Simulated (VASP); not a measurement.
# Pt (P6_3/mmc) in VASP: notebook

The runs below take Pt through relaxation of cell and atoms, single point, with PBEsol.

Everything below comes from runs of VASP 6.6.1. Logs are shortened: lines on timing, memory, paths and dates and some standing lists are left out, and cuts for length are marked.

**1. The cell of the first run**

The structure is hexagonal, space group P6_3/mmc (No. 194). Conventional cell: a = 4.301 Å, b = 4.301 Å, c = 4.925 Å, α = 90.00°, β = 90.00°, γ = 120.00°. Within 3.3 Å of Pt (site symmetry -6m2) lie 5 Pt at 2.46 to 2.48 Å. Within 3.3 Å of Pt (site symmetry -6m2) lie 3 Pt at 2.48 Å.

This isn't the form of Pt at room conditions, which is fcc.

**2. Relaxation of cell and atoms, PBEsol**

Contents of INCAR:

```
PREC = Accurate
ENCUT = 600
EDIFF = 1E-6
ISMEAR = 0
SIGMA = 0.1
LREAL = F
LASPH = T
NELM = 60
ALGO = Normal
ISIF = 3
LWAVE = F
LCHARG = F
GGA = PS
IBRION = 2
NSW = 90
EDIFFG = -0.04
```

Contents of KPOINTS:

```
regular mesh
0
Gamma
  6 6 4
```

Contents of POSCAR:

```
Pt
1.0
    4.3006861589      0.0000000000      0.0000000000
   -2.1503430795      3.7245034674      0.0000000000
    0.0000000000      0.0000000000      4.9248708735
Pt
4
Direct
    0.0000000000      0.0000000000      0.2500000000
    0.0000000000      0.0000000000      0.7500000000
    0.3333333333      0.6666666667      0.7500000000
    0.6666666667      0.3333333333      0.2500000000
```

Potentials or basis: VASP PAW PBE potentials, release 64 (Pt).

Command:

```bash
> cat potpaw_PBE.64/Pt/POTCAR > POTCAR
> mpirun -np 1 vasp_std > vasp.out
```

OUTCAR:

```text
PREC = Accurate
   ENCUT = 600
   EDIFF = 1E-6
   ISMEAR = 0
   LREAL = F
   LASPH = T
   NELM = 60
   ISIF = 3
   GGA = PS
   IBRION = 2
   NSW = 90
   EDIFFG = -0.04

 ion  position               nearest neighbor table
   1  0.000  0.000  0.250-   2 2.46   2 2.46   4 2.48   4 2.48   4 2.48
   2  0.000  0.000  0.750-   1 2.46   1 2.46   3 2.48   3 2.48   3 2.48
   3  0.333  0.667  0.750-   2 2.48   2 2.48   2 2.48
   4  0.667  0.333  0.250-   1 2.48   1 2.48   1 2.48

  LATTYP: Found a hexagonal cell.
 ALAT       =     4.3006861589
 C/A-ratio  =     1.1451360763

  Lattice vectors:

 A1 = (   4.3006861589,   0.0000000000,   0.0000000000)
 A2 = (  -2.1503430795,   3.7245034674,   0.0000000000)
 A3 = (   0.0000000000,   0.0000000000,   4.9248708735)

Analysis of symmetry for initial positions (statically):
=====================================================================
 Subroutine PRICEL returns:
 Original cell was already a primitive cell.

 Routine SETGRP: Setting up the symmetry group for a
 hexagonal supercell.

 Subroutine GETGRP returns: Found 24 space group operations
 (whereof 12 operations were pure point group operations)
 out of a pool of 24 trial point group operations.

The static configuration has the point symmetry D_3d.
 The point group associated with its full space group is D_6h.

Analysis of symmetry for dynamics (positions and initial velocities):
=====================================================================
 Subroutine PRICEL returns:
 Original cell was already a primitive cell.

 Routine SETGRP: Setting up the symmetry group for a
 hexagonal supercell.

 Subroutine GETGRP returns: Found 24 space group operations
 (whereof 12 operations were pure point group operations)
 out of a pool of 24 trial point group operations.

The dynamic configuration has the point symmetry D_3d.
 The point group associated with its full space group is D_6h.

 Subroutine INISYM returns: Found 24 space group operations
 (whereof 12 operations are pure point group operations),
 and found     1 'primitive' translations

----------------------------------------------------------------------------------------

                                     Primitive cell

  volume of cell :      78.8862

  direct lattice vectors                    reciprocal lattice vectors
     4.300686159  0.000000000  0.000000000     0.232521036  0.134246083  0.000000000
    -2.150343079  3.724503467  0.000000000     0.000000000  0.268492165  0.000000000
     0.000000000  0.000000000  4.924870873     0.000000000  0.000000000  0.203051009

  length of vectors
     4.300686159  4.300686159  4.924870873     0.268492165  0.268492165  0.203051009

  position of ions in fractional coordinates (direct lattice)
     0.000000000  0.000000000  0.250000000
     0.000000000  0.000000000  0.750000000
     0.333333333  0.666666667  0.750000000
     0.666666667  0.333333333  0.250000000

  ion indices of the primitive-cell ions
   primitive index   ion index
                 1           1
                 2           2
                 3           3
                 4           4

----------------------------------------------------------------------------------------

 KPOINTS: regular mesh

Automatic generation of k-mesh.
 Grid dimensions read from file:
 generate k-points for:    6    6    4

 Generating k-lattice:

  Cartesian coordinates                     Fractional coordinates (reciprocal lattice)
     0.038753506  0.022374347  0.000000000     0.166666667  0.000000000  0.000000000
     0.000000000  0.044748694  0.000000000     0.000000000  0.166666667  0.000000000
     0.000000000  0.000000000  0.050762752     0.000000000  0.000000000  0.250000000

  Length of vectors
     0.044748694  0.044748694  0.050762752

  Shift w.r.t. Gamma in fractional coordinates (k-lattice)
     0.000000000  0.000000000  0.000000000

 Subroutine IBZKPT returns following result:
 ===========================================

 Found     21 irreducible k-points:

 Following reciprocal coordinates:
            Coordinates               Weight
  0.000000  0.000000  0.000000      1.000000
  0.166667 -0.000000  0.000000      6.000000
  0.333333 -0.000000  0.000000      6.000000
  0.500000  0.000000  0.000000      3.000000
  0.166667  0.166667  0.000000      6.000000
  0.333333  0.166667  0.000000     12.000000
[... 13 lines left out ...]
  0.333333  0.166667  0.500000     12.000000
  0.333333  0.333333  0.500000      2.000000
   k-points           NKPTS =     21   k-points in BZ     NKDIM =     21   number of bands    NBANDS=     24
   number of dos      NEDOS =    301   number of ions     NIONS =      4
   total plane-waves  NPLWV =  51840
   dimension x,y,z NGX =    36 NGY =   36 NGZ =   40
   dimension x,y,z NGXF=    72 NGYF=   72 NGZF=   80
   ions per type =               4
   NGX,Y,Z   is equivalent  to a cutoff of  13.92, 13.92, 13.50 a.u.
[... 69 lines left out ...]
  Total       -0.0978631     -0.0978631      0.9531861      0.0000000     -0.0000000      0.0000000
  in kB       -1.9875977     -1.9875977     19.3591952      0.0000000     -0.0000000      0.0000000
  external PRESSURE =       5.1279999 kB  Pullay stress =       0.0000000 kB

 VOLUME and BASIS-vectors are now :
 -----------------------------------------------------------------------------
  energy-cutoff  :      600.00
  volume of cell :       78.89
      direct lattice vectors                 reciprocal lattice vectors
     4.300686159  0.000000000  0.000000000     0.232521036  0.134246083  0.000000000
    -2.150343079  3.724503467  0.000000000     0.000000000  0.268492165  0.000000000
     0.000000000  0.000000000  4.924870873     0.000000000  0.000000000  0.203051009

 POSITION                                       TOTAL-FORCE (eV/Angst)
 -----------------------------------------------------------------------------------
      0.00000      0.00000      1.23122         0.000000     -0.000000     -0.000000
      0.00000      0.00000      3.69365        -0.000000      0.000000     -0.000000
     -0.00000      2.48300      3.69365         0.000000      0.000000     -0.000000
      2.15034      1.24150      1.23122         0.000000     -0.000000      0.000000
 -----------------------------------------------------------------------------------
    total drift:                               -0.000000      0.000000     -0.000000

  FREE ENERGIE OF THE ION-ELECTRON SYSTEM (eV)
  ---------------------------------------------------
  free  energy   TOTEN  =       -23.5055593819 eV
[... 17 lines left out ...]
 VOLUME and BASIS-vectors are now :
 -----------------------------------------------------------------------------
  energy-cutoff  :      600.00
  volume of cell :       79.60
      direct lattice vectors                 reciprocal lattice vectors
     4.295610086  0.000000000  0.000000000     0.232795803  0.134404720  0.000000000
    -2.147805043  3.720107459  0.000000000    -0.000000000  0.268809439  0.000000000
     0.000000000 -0.000000000  4.981487469     0.000000000  0.000000000  0.200743253

 POSITION                                       TOTAL-FORCE (eV/Angst)
 -----------------------------------------------------------------------------------
     -2.14781      3.72011      1.24537         0.000000      0.000000      0.000000
      4.29561      0.00000      3.73612        -0.000000     -0.000000     -0.000000
     -0.00000      2.48007      3.73612         0.000000     -0.000000      0.000000
      2.14781      1.24004      1.24537        -0.000000      0.000000     -0.000000
 -----------------------------------------------------------------------------------
    total drift:                               -0.000000      0.000000     -0.000000

  FREE ENERGIE OF THE ION-ELECTRON SYSTEM (eV)
  ---------------------------------------------------
  free  energy   TOTEN  =       -23.5064387830 eV

  energy  without entropy=      -23.4702053899  energy(sigma->0) =      -23.48832209

--------------------------------------- Ionic step        3  -------------------------------------------

 number of electron      40.0000006 magnetization

 Free energy of the ion-electron system (eV)
  ---------------------------------------------------
  ext. energy  EPLUGINS =         0.00000000
  ---------------------------------------------------
  free energy    TOTEN  =       -23.50854316 eV

  energy without entropy =      -23.47301759  energy(sigma->0) =      -23.49078038

 E-fermi :   6.7932     XC(G=0): -11.8128

 val. band max:        6.7905416747   @ k =   0.1667   0.1667   0.0000
 cond. band min:       6.8328509267   @ k =   0.5000   0.0000   0.2500
 fundamental gap:      0.0423092520
 Fermi energy:         6.7931737992

 k-point     1 :       0.0000    0.0000    0.0000
  band No.  band energies     occupation
      1      -1.2397      2.00000
      2       0.6903      2.00000
      3       1.4965      2.00000
      4       1.8371      2.00000
      5       1.8371      2.00000
      6       3.1895      2.00000
[... 16 lines left out ...]
     23      11.3565      0.00000
     24      13.8298      0.00000

 k-point     2 :       0.1667   -0.0000    0.0000
  band No.  band energies     occupation
      1      -0.9342      2.00000
      2       0.7668      2.00000
      3       1.6894      2.00000
      4       1.6957      2.00000
      5       1.7665      2.00000
      6       2.5250      2.00000
[... 542 lines left out ...]
 VOLUME and BASIS-vectors are now :
 -----------------------------------------------------------------------------
  energy-cutoff  :      600.00
  volume of cell :       79.27
      direct lattice vectors                 reciprocal lattice vectors
     4.297947152  0.000000000  0.000000000     0.232669217  0.134331635  0.000000000
    -2.148973576  3.722131418  0.000000000    -0.000000000  0.268663271  0.000000000
     0.000000000 -0.000000000  4.955420724     0.000000000  0.000000000  0.201799213

 POSITION                                       TOTAL-FORCE (eV/Angst)
 -----------------------------------------------------------------------------------
      0.00000     -0.00000      1.23886        -0.000000      0.000000      0.000000
     -0.00000     -0.00000      3.71657         0.000000     -0.000000      0.000000
     -0.00000      2.48142      3.71657        -0.000000      0.000000     -0.000000
      2.14897      1.24071      1.23886         0.000000     -0.000000      0.000000
 -----------------------------------------------------------------------------------
    total drift:                               -0.000000      0.000000     -0.000000

  FREE ENERGIE OF THE ION-ELECTRON SYSTEM (eV)
  ---------------------------------------------------
  free  energy   TOTEN  =       -23.5085431648 eV

  energy  without entropy=      -23.4730175913  energy(sigma->0) =      -23.49078038

 reached required accuracy - stopping structural energy minimisation
```

Wall time 58 s (1 thread of Intel Xeon Platinum 8559C (Emerald Rapids), shared host); peak memory 0.24 GiB.

Results:

```
Free energy                           : -23.5085 eV
Relaxed volume                        : 19.82 Å³/atom
Relaxed cell                          : a = 4.298 Å, b = 4.298 Å, c = 4.955 Å, α = 90.00°, β = 90.00°, γ = 120.00°
Space group after relaxing (to 0.1 Å) : P6_3/mmc (No. 194)
Energy gained by relaxing             : 0.7 meV/atom
Ionic steps                           : 3
Pressure after relaxing               : -0.1 GPa
Band gap on the k mesh                : zero (bands 20 and 21 overlap by 1.66 eV)
```

Step by step:
```tsv
step	energy change (eV)	largest force (eV/Å)	pressure (GPa)	volume (Å³)
1	0.0000	0.0000	0.51	78.89
2	-0.0009	0.0000	-0.64	79.60
3	-0.0030	0.0000	-0.14	79.27
```

Final structure:
```cif
data_structure
_symmetry_space_group_name_H-M 'P 1'
_symmetry_Int_Tables_number 1
_cell_length_a 4.2979
_cell_length_b 4.2979
_cell_length_c 4.9554
_cell_angle_alpha 90.000
_cell_angle_beta 90.000
_cell_angle_gamma 120.000
_cell_volume 79.27
loop_
_atom_site_label
_atom_site_type_symbol
_atom_site_fract_x
_atom_site_fract_y
_atom_site_fract_z
_atom_site_occupancy
Pt1 Pt 0.00000 0.00000 0.25000 1
Pt2 Pt 0.00000 0.00000 0.75000 1
Pt3 Pt 0.33333 0.66667 0.75000 1
Pt4 Pt 0.66667 0.33333 0.25000 1
```

Caveat: the PAW data sets were made with another functional, which shifts forces and pressure a little; spin-orbit coupling is left out, which moves the levels of the heavy elements.

**3. Single point, PBEsol**

This run uses another cell than the first one, of 19.87 Å³/atom.

Contents of INCAR:

```
  PREC = Accurate
  ENCUT = 520
  EDIFF = 1E-6
  ISMEAR = 0
  SIGMA = 0.1
  LREAL = False
  LASPH = True
  NELM = 60
  ALGO = Fast
  ISIF = 2
  LWAVE = False
  LCHARG = False
  GGA = PS
  NBANDS = 28
```

Contents of KPOINTS:

```
Automatic mesh
0
Gamma
  12 12 10
```

Contents of POSCAR:

```
Pt
1.0
    4.3007411088      0.0000000000      0.0000000000
   -2.1503705544      3.7245510553      0.0000000000
    0.0000000000      0.0000000000      4.9606353735
Pt
4
Direct
    0.0000000000      0.0000000000      0.2500000000
    0.0000000000      0.0000000000      0.7500000000
    0.3333333333      0.6666666667      0.7500000000
    0.6666666667      0.3333333333      0.2500000000
```

Potentials or basis: VASP PAW PBE potentials, release 64 (Pt).

Command:

```bash
> cat potpaw_PBE.64/Pt/POTCAR > POTCAR
> mpirun -np 1 vasp_std > vasp.out
```

Wall time 2 min (1 thread of Intel Xeon Platinum 8559C (Emerald Rapids), shared host); peak memory 0.32 GiB.

It converged, with:

* Free energy: -23.5309 eV
* Pressure: -0.4 GPa
* Band gap on the k mesh: zero (bands 20 and 21 overlap by 1.65 eV)

Levels at points of the mesh, in eV from the Fermi level:
```csv
k point,band 18,band 19,band 20,band 21,band 22,band 23
"(0.00, 0.00, 0.00)",-0.52,-0.18,-0.18,0.13,0.42,4.58
"(0.50, 0.00, 0.00)",-0.10,-0.10,0.31,0.91,1.29,2.25
"(0.00, 0.00, 0.50)",-1.11,-0.86,-0.86,-0.86,-0.86,7.99
"(0.50, 0.00, 0.50)",-0.55,-0.14,-0.14,-0.11,-0.11,1.61
```

Caveat: the PAW data sets were made with another functional, which shifts forces and pressure a little; spin-orbit coupling is left out, which moves the levels of the heavy elements.

**4. Relaxation of cell and atoms, PBEsol**

This run uses another cell than the first one, of 19.85 Å³/atom.

Contents of INCAR:

```
SYSTEM = Pt
PREC     = Accurate       ! precision mode
ENCUT    = 600            ! plane-wave cutoff, eV
EDIFF    = 1E-7           ! SCF threshold, eV
ISMEAR   = 0              ! smearing method
SIGMA    = 0.1            ! smearing width, eV
LREAL    = .FALSE.        ! projectors in reciprocal space
LASPH    = .TRUE.         ! aspherical terms in the spheres
NELM     = 60             ! most SCF steps
ALGO     = Fast           ! electronic algorithm
ISIF     = 3              ! what is computed and relaxed
LWAVE    = .FALSE.        ! write WAVECAR
LCHARG   = .FALSE.        ! write CHGCAR
GGA      = PS             ! functional
IBRION   = 2              ! ionic algorithm
NSW      = 100            ! ionic steps
EDIFFG   = -0.01          ! ionic threshold
```

Contents of KPOINTS:

```
Automatic mesh
0
G
  12 12 10
  0 0 0
```

Contents of POSCAR:

```
Pt
1.0
    4.2994173045      0.0000000000      0.0000000000
   -2.1497086523      3.7234046072      0.0000000000
    0.0000000000      0.0000000000      4.9591266971
Pt
4
Direct
    0.0000000000      0.0000000000      0.2500000000
    0.0000000000      0.0000000000      0.7500000000
    0.3333333333      0.6666666667      0.7500000000
    0.6666666667      0.3333333333      0.2500000000
```

Command:

```bash
> cat potpaw_PBE.64/Pt/POTCAR > POTCAR
> mpirun -np 1 vasp_std > vasp.out
```

It took 5.5 min on 1 thread of Intel Xeon Platinum 8559C (Emerald Rapids), shared host; peak memory 0.37 GiB.

Results (log left out):

```yaml
Free_energy: -23.5300 eV
Relaxed_volume: 19.83 Å³/atom
Relaxed_cell: a = 4.298 Å, b = 4.298 Å, c = 4.957 Å, α = 90.00°, β = 90.00°, γ = 120.00°
Space_group_after_relaxing_to_0.1_Å: P6_3/mmc (No. 194)
Energy_gained_by_relaxing: 0.0 meV/atom
Ionic_steps: 3
Pressure_after_relaxing: 0.0 GPa
Band_gap_on_the_k_mesh: zero (bands 20 and 21 overlap by 1.65 eV)
```

Final structure:
```
Pt
1.0
     4.29787    0.00000    0.00000
    -2.14894    3.72207    0.00000
     0.00000    0.00000    4.95739
Pt
4
Direct
  0.00000 0.00000 0.25000
  0.00000 0.00000 0.75000
  0.33333 0.66667 0.75000
  0.66667 0.33333 0.25000
```

Levels at points of the mesh, in eV from the Fermi level:
```tsv
k point	band 17	band 18	band 19	band 20	band 21	band 22	band 23	band 24
(0.00, 0.00, 0.00)	-0.53	-0.53	-0.18	-0.18	0.13	0.41	4.59	7.03
(0.50, 0.00, 0.00)	-0.28	-0.10	-0.10	0.31	0.91	1.30	2.24	3.41
(0.00, 0.00, 0.50)	-1.11	-1.11	-0.87	-0.87	-0.87	-0.87	8.00	8.00
(0.50, 0.00, 0.50)	-0.55	-0.55	-0.14	-0.14	-0.11	-0.11	1.62	1.62
```

Caveat: the PAW data sets were made with another functional, which shifts forces and pressure a little; spin-orbit coupling is left out, which moves the levels of the heavy elements.

**5. The runs side by side**

| task | cell | k mesh | cutoff (eV) | gap on the mesh (eV) | pressure (GPa) | relaxed volume (Å³/atom) |
| --- | --- | --- | --- | --- | --- | --- |
| relaxation of cell and atoms | relaxed from a = 4.301, b = 4.301, c = 4.925 Å, angles 90.0, 90.0, 120.0°, 4 atoms | 6 × 6 × 4 | 600 | none | -0.1 | 19.82 |
| single point | a = 4.301, b = 4.301, c = 4.961 Å, angles 90.0, 90.0, 120.0°, 4 atoms | 12 × 12 × 10 | 520 | none | -0.4 | - |
| relaxation of cell and atoms | relaxed from a = 4.299, b = 4.299, c = 4.959 Å, angles 90.0, 90.0, 120.0°, 4 atoms | 12 × 12 × 10 | 600 | none | 0.0 | 19.83 |

Alike in all rows: level PBEsol; potentials or basis VASP PAW PBE potentials, release 64 (Pt); no spin polarisation; smearing gaussian 0.1 eV.

Caveats: the PAW data sets were made with another functional, which shifts forces and pressure a little; spin-orbit coupling is left out, which moves the levels of the heavy elements.

Absolute energies hang on the potentials; compare differences alone.

The gap in the log of VASP goes by the Fermi energy; the results here count the filled bands.